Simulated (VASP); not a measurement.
# NbAg4 (Im-3m) in VASP: single point with PBE

Aim: the single point of NbAg4 with PBE.

Program: VASP 6.6.1. These are calculated values, not measurements. Logs are shortened: lines on timing, memory, paths and dates and some standing lists are left out, and cuts for length are marked.

## (1) The cell of the first run

The structure is cubic, space group Im-3m (No. 229). The conventional cell has a = 6.196 Å, b = 6.196 Å, c = 6.196 Å, α = 90.00°, β = 90.00°, γ = 90.00°. Within 3.5 Å of Nb (site symmetry m-3m) lie 8 Ag at 2.68 Å. Ag (site symmetry -3m) has 2 Nb at 2.68 Å and 6 Ag at 3.10 Å within 3.5 Å.

The cell was generated, and may not be a known phase.

## (2) Single point, PBE, collinear spin

File INCAR:

```
SYSTEM = NbAg4
PREC = Accurate ; ENCUT = 500
EDIFF = 1E-6 ; ISMEAR = 0
SIGMA = 0.1 ; LREAL = .FALSE.
LASPH = .TRUE. ; NELM = 200
ALGO = Normal ; ISIF = 2
LWAVE = .FALSE. ; LCHARG = .FALSE.
ISPIN = 2 ; MAGMOM = 1 0 0 0 0
LORBIT = 11 ; LMAXMIX = 4
GGA = PE ; NBANDS = 40
GGA_COMPAT = .FALSE.
```

File KPOINTS:

```
Automatic mesh
0
G
  4 4 4
  0 0 0
```

File POSCAR:

```
NbAg4
1.0
   -3.0980176721      3.0980176721      3.0980176721
    3.0980176721     -3.0980176721      3.0980176721
    3.0980176721      3.0980176721     -3.0980176721
Nb Ag
1 4
Direct
    0.0000000000      0.0000000000      0.0000000000
    0.0000000000      0.0000000000      0.5000000000
    0.0000000000      0.5000000000      0.0000000000
    0.5000000000      0.0000000000      0.0000000000
    0.5000000000      0.5000000000      0.5000000000
```

Potentials or basis: VASP PAW PBE potentials, release 64 (Nb_sv, Ag).

On the command line:

```
> cat potpaw_PBE.64/Nb_sv/POTCAR potpaw_PBE.64/Ag/POTCAR > POTCAR
> mpirun -np 1 vasp_std > vasp.out
```

OUTCAR:

```text
SYSTEM = NbAg4
   PREC = Accurate
   ENCUT = 500
   EDIFF = 1E-6
   ISMEAR = 0
   LREAL = .FALSE.
   LASPH = .TRUE.
   NELM = 200
   ISIF = 2
   ISPIN = 2
   LORBIT = 11
   GGA = PE

 ion  position               nearest neighbor table
   1  0.000  0.000  0.000-   2 2.68   3 2.68   4 2.68   5 2.68   2 2.68   3 2.68   4 2.68   5 2.68

   2  0.000  0.000  0.500-   1 2.68   1 2.68   4 3.10   5 3.10   3 3.10   3 3.10   4 3.10   5 3.10

   3  0.000  0.500  0.000-   1 2.68   1 2.68   4 3.10   5 3.10   2 3.10   2 3.10   5 3.10   4 3.10

   4  0.500  0.000  0.000-   1 2.68   1 2.68   3 3.10   5 3.10   5 3.10   2 3.10   2 3.10   3 3.10

   5  0.500  0.500  0.500-   1 2.68   1 2.68   3 3.10   4 3.10   4 3.10   3 3.10   2 3.10   2 3.10

  LATTYP: Found a body centered cubic cell.
 ALAT       =     6.1960353442

  Lattice vectors:

 A1 = (  -3.0980176721,   3.0980176721,   3.0980176721)
 A2 = (   3.0980176721,  -3.0980176721,   3.0980176721)
 A3 = (   3.0980176721,   3.0980176721,  -3.0980176721)

Analysis of symmetry for initial positions (statically):
=====================================================================
 Subroutine PRICEL returns:
 Original cell was already a primitive cell.

 Routine SETGRP: Setting up the symmetry group for a
 body centered cubic supercell.

 Subroutine GETGRP returns: Found 48 space group operations
 (whereof 48 operations were pure point group operations)
 out of a pool of 48 trial point group operations.

The static configuration has the point symmetry O_h .

Analysis of symmetry for dynamics (positions and initial velocities):
=====================================================================
 Subroutine PRICEL returns:
 Original cell was already a primitive cell.

 Routine SETGRP: Setting up the symmetry group for a
 body centered cubic supercell.

 Subroutine GETGRP returns: Found 48 space group operations
 (whereof 48 operations were pure point group operations)
 out of a pool of 48 trial point group operations.

The dynamic configuration has the point symmetry O_h .

Analysis of structural, dynamic, and magnetic symmetry:
=====================================================================
 Subroutine PRICEL returns:
 Original cell was already a primitive cell.

 Routine SETGRP: Setting up the symmetry group for a
 body centered cubic supercell.

 Subroutine GETGRP returns: Found 48 space group operations
 (whereof 48 operations were pure point group operations)
 out of a pool of 48 trial point group operations.

The overall configuration has the point symmetry O_h .

 Subroutine INISYM returns: Found 48 space group operations
 (whereof 48 operations are pure point group operations),
 and found     1 'primitive' translations

----------------------------------------------------------------------------------------

                                     Primitive cell

  volume of cell :     118.9355

  direct lattice vectors                    reciprocal lattice vectors
    -3.098017672  3.098017672  3.098017672     0.000000000  0.161393527  0.161393527
     3.098017672 -3.098017672  3.098017672     0.161393527  0.000000000  0.161393527
     3.098017672  3.098017672 -3.098017672     0.161393527  0.161393527  0.000000000

  length of vectors
     5.365924011  5.365924011  5.365924011     0.228244915  0.228244915  0.228244915

  position of ions in fractional coordinates (direct lattice)
     0.000000000  0.000000000  0.000000000
     0.000000000  0.000000000  0.500000000
     0.000000000  0.500000000  0.000000000
     0.500000000  0.000000000  0.000000000
     0.500000000  0.500000000  0.500000000

  ion indices of the primitive-cell ions
   primitive index   ion index
                 1           1
                 2           2
                 3           3
                 4           4
                 5           5

----------------------------------------------------------------------------------------

 KPOINTS: Automatic mesh

Automatic generation of k-mesh.
 Grid dimensions read from file:
 generate k-points for:    4    4    4

 Generating k-lattice:

  Cartesian coordinates                     Fractional coordinates (reciprocal lattice)
     0.000000000  0.040348382  0.040348382     0.250000000  0.000000000  0.000000000
     0.040348382  0.000000000  0.040348382     0.000000000  0.250000000  0.000000000
     0.040348382  0.040348382  0.000000000     0.000000000  0.000000000  0.250000000

  Length of vectors
     0.057061229  0.057061229  0.057061229

  Shift w.r.t. Gamma in fractional coordinates (k-lattice)
     0.000000000  0.000000000  0.000000000

 Subroutine IBZKPT returns following result:
 ===========================================

 Found      8 irreducible k-points:

 Following reciprocal coordinates:
            Coordinates               Weight
  0.000000  0.000000  0.000000      1.000000
  0.250000  0.000000  0.000000     12.000000
  0.500000  0.000000  0.000000      6.000000
  0.250000  0.250000  0.000000     24.000000
  0.250000  0.250000  0.250000      2.000000
 -0.250000  0.250000  0.250000      6.000000
  0.500000  0.500000  0.250000     12.000000
  0.500000  0.500000  0.500000      1.000000
   k-points           NKPTS =      8   k-points in BZ     NKDIM =      8   number of bands    NBANDS=     40
   number of dos      NEDOS =    301   number of ions     NIONS =      5
   total plane-waves  NPLWV =  64000
   dimension x,y,z NGX =    40 NGY =   40 NGZ =   40
   dimension x,y,z NGXF=    80 NGYF=   80 NGZF=   80
   ions per type =               1   4
   NGX,Y,Z   is equivalent  to a cutoff of  12.39, 12.39, 12.39 a.u.
   NGXF,Y,Z  is equivalent  to a cutoff of  24.79, 24.79, 24.79 a.u.
 SYSTEM =  NbAg4
   PREC   = accura    normal or accurate (medium, high low for compatibility)
   ISTART =      0    job   : 0-new  1-cont  2-samecut
   ICHARG =      2    charge: 1-file 2-atom 10-const
   ISPIN  =      2    spin polarized calculation?
   LNONCOLLINEAR =      F non collinear calculations
   LSORBIT =      F    spin-orbit coupling
   LASPH  =      T    aspherical Exc in radial PAW
   ENCUT  =  500.0 eV  36.75 Ry    6.06 a.u.   9.78  9.78  9.78*2*pi/ulx,y,z
   NELM   =    200;   NELMIN=  2; NELMDL= -5     # of ELM steps
   EDIFF  = 0.1E-05   stopping-criterion for ELM
   LREAL  =      F    real-space projection
   EDIFFG = 0.1E-04   stopping-criterion for IOM
   NSW    =      0    number of steps for IOM
   IBRION =     -1    ionic relax: 0-MD 1-quasi-New 2-CG
   NFREE  =      0    steps in history (QN), initial steepest desc. (CG)
   ISIF   =      2    stress and relaxation
   ISYM   =      2    0-nonsym 1-usesym 2-fastsym
   POTIM  = 0.5000    time-step for ionic-motion
   TEBEG  =    0.0;   TEEND  =   0.0 temperature during run
   PSTRESS=    0.0 pullay stress
   NELECT =      57.0000    total number of electrons
   NUPDOWN=      -1.0000    fix difference up-down
   EMIN   =  10.00;   EMAX   =-10.00  energy-range for DOS
   EFERMI =   0.00;   METHOD = LEGACY
   ISMEAR =     0;   SIGMA  =   0.10  broadening in eV -4-tet -1-fermi 0-gaus
   EFERMI_NEDOS =   21; number of points for ismear=-14 and -15
   IALGO  =     38    algorithm
   IMIX   =      4    mixing-type and parameters
     AMIX     =   0.40;   BMIX     =  1.00
     AMIX_MAG =   1.60;   BMIX_MAG =  1.00
  volume/ion in A,a.u.               =      23.79       160.52
  Fermi-wavevector in a.u.,A,eV,Ry     =   1.281138  2.421000 22.331439  1.641314
  Thomas-Fermi vector in A             =   2.413525
   LORBIT       =     11    0 simple, 1 ext, 2 COOP (PROOUT), +10 PAW based schemes
   GGA     = PE    functional components
   LHFCALC =     F    Hartree Fock is set to
   AEXX    =    0.0000 exact exchange contribution
   IVDW    =     0    specifies the selected vdW correction
   LEPSILON=     F    determine dielectric tensor
   LRPA    =     F    only Hartree local field effects (RPA)
 spin polarized calculation
 Gauss-broadening in eV      SIGMA  =   0.10
  energy-cutoff  :      500.00
  volume of cell :      118.94
 maximum number of plane-waves:      3044
   NGX = 19   NGY = 19   NGZ = 19

 number of electron      56.9999993 magnetization       0.1896368

 Free energy of the ion-electron system (eV)
  ---------------------------------------------------
  ext. energy  EPLUGINS =         0.00000000
  ---------------------------------------------------
  free energy    TOTEN  =       -15.91421782 eV

  energy without entropy =      -15.89469268  energy(sigma->0) =      -15.90445525

 E-fermi :   5.4156     XC(G=0): -10.2877

 val. band max:        5.3985321648   @ k =  -0.2500   0.2500   0.2500
 cond. band min:       5.4441958404   @ k =   0.2500   0.2500   0.0000
 fundamental gap:      0.0456636755
 Fermi energy:         5.4156123615

 spin component 1

 k-point     1 :       0.0000    0.0000    0.0000
  band No.  band energies     occupation
      1     -50.0318      1.00000
      2     -26.1262      1.00000
      3     -26.1262      1.00000
      4     -26.1262      1.00000
      5      -1.0697      1.00000
      6      -0.4414      1.00000
[... 333 lines left out ...]
     39      13.3786      0.00000
     40      15.2516      0.00000
 Fermi energy:         5.4156123615

 spin component 2

 k-point     1 :       0.0000    0.0000    0.0000
  band No.  band energies     occupation
      1     -49.9409      1.00000
      2     -26.0227      1.00000
      3     -26.0227      1.00000
      4     -26.0227      1.00000
      5      -1.0425      1.00000
      6      -0.4313      1.00000
[... 333 lines left out ...]
     39      13.3914      0.00000
     40      15.2591      0.00000

------------------------ aborting loop because EDIFF is reached ----------------------------------------

  FORCE on cell =-STRESS in cart. coord.  units (eV):
  Direction    XX          YY          ZZ          XY          YZ          ZX
  --------------------------------------------------------------------------------------
  -------------------------------------------------------------------------------------
  Total        0.0225888      0.0225888      0.0225888      0.0000000      0.0000000     -0.0000000
  in kB        0.3042934      0.3042934      0.3042934      0.0000000      0.0000000     -0.0000000
  external PRESSURE =       0.3042934 kB  Pullay stress =       0.0000000 kB

 VOLUME and BASIS-vectors are now :
 -----------------------------------------------------------------------------
  energy-cutoff  :      500.00
  volume of cell :      118.94
      direct lattice vectors                 reciprocal lattice vectors
    -3.098017672  3.098017672  3.098017672     0.000000000  0.161393527  0.161393527
     3.098017672 -3.098017672  3.098017672     0.161393527  0.000000000  0.161393527
     3.098017672  3.098017672 -3.098017672     0.161393527  0.161393527  0.000000000

 POSITION                                       TOTAL-FORCE (eV/Angst)
 -----------------------------------------------------------------------------------
      0.00000      0.00000      0.00000        -0.000000     -0.000000     -0.000000
      1.54901      1.54901     -1.54901         0.000000     -0.000000      0.000000
      1.54901     -1.54901      1.54901        -0.000000     -0.000000     -0.000000
     -1.54901      1.54901      1.54901         0.000000      0.000000      0.000000
      1.54901      1.54901      1.54901        -0.000000     -0.000000     -0.000000
 -----------------------------------------------------------------------------------
    total drift:                                0.000000     -0.000000      0.000000

  FREE ENERGIE OF THE ION-ELECTRON SYSTEM (eV)
  ---------------------------------------------------
  free  energy   TOTEN  =       -15.9142178161 eV

  energy  without entropy=      -15.8946926779  energy(sigma->0) =      -15.90445525

 total charge

# of ion       s       p       d       tot
------------------------------------------
    1        2.236   5.951   2.481  10.668
    2        0.496   0.230   9.104   9.831
    3        0.496   0.230   9.104   9.831
    4        0.496   0.230   9.104   9.831
    5        0.496   0.230   9.104   9.831
--------------------------------------------------
tot          4.220   6.873  38.899  49.992

 magnetization (x)

# of ion       s       p       d       tot
------------------------------------------
    1        0.001   0.001   0.137   0.139
    2       -0.000   0.003   0.005   0.008
    3       -0.000   0.003   0.005   0.008
    4       -0.000   0.003   0.005   0.008
    5       -0.000   0.003   0.005   0.008
--------------------------------------------------
tot          0.001   0.012   0.156   0.169
```

Wall time 2.5 min (1 thread of Intel Xeon 8481C, shared host); peak memory 0.31 GiB.

Results:

```
Free energy                                           : -15.9142 eV
Pressure                                              : 0.0 GPa
Net moment                                            : 0.19 μB per cell
Site moments                                          : Nb +0.14; Ag +0.01 μB
Valence electrons inside the program's atomic spheres : Nb 10.67; Ag 9.83
```
